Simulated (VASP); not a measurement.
Runs of VASP 6.6.1 on SnTe. The structure is that of space group Fm-3m (No. 225), or close to it. The cells are those of the table. 

| cell | gap on the mesh (eV) | pressure (GPa) |
| --- | --- | --- |
| a = 4.495 Å, angles 60.0°, 2 atoms | 0.11 | 0.5 |
| a = 4.572 Å, angles 60.0°, 2 atoms | 0.26 | (a) |
| a = 4.375 Å, angles 60.0°, 2 atoms | (b) | 4.7 |
| a = 4.416 Å, angles 60.0°, 2 atoms | (c) | 3.0 |

Alike in all rows: task single point; level r2SCAN; potentials or basis VASP PAW PBE potentials, release 64 (Sn_d, Te); no spin polarisation; k mesh 6 × 6 × 6; cutoff (eV) 550; smearing gaussian 0.01 eV.

Q: Fill in the values left out.

A: (a) -1.7; (b) 0.09; (c) 0.06.

Caveats: semilocal functionals underestimate gaps, and a narrow one can read as zero; the PAW data sets were made with another functional, which shifts forces and pressure a little; spin-orbit coupling is left out, which moves the levels of the heavy elements; the cell stands under pressure (at least some runs).

A k mesh can miss the band edges, and the runs leave out spin-orbit coupling on Sn, Te.

Run times: 4 timed runs behind this (r2SCAN single point; inputs of 2 atoms) took 74 to 80 s of wall time each, on one MPI rank of various AMD EPYC and Intel Xeon processors. Launch command: `mpirun -np 1 vasp_std > vasp.out`. The hosts were shared with other jobs.
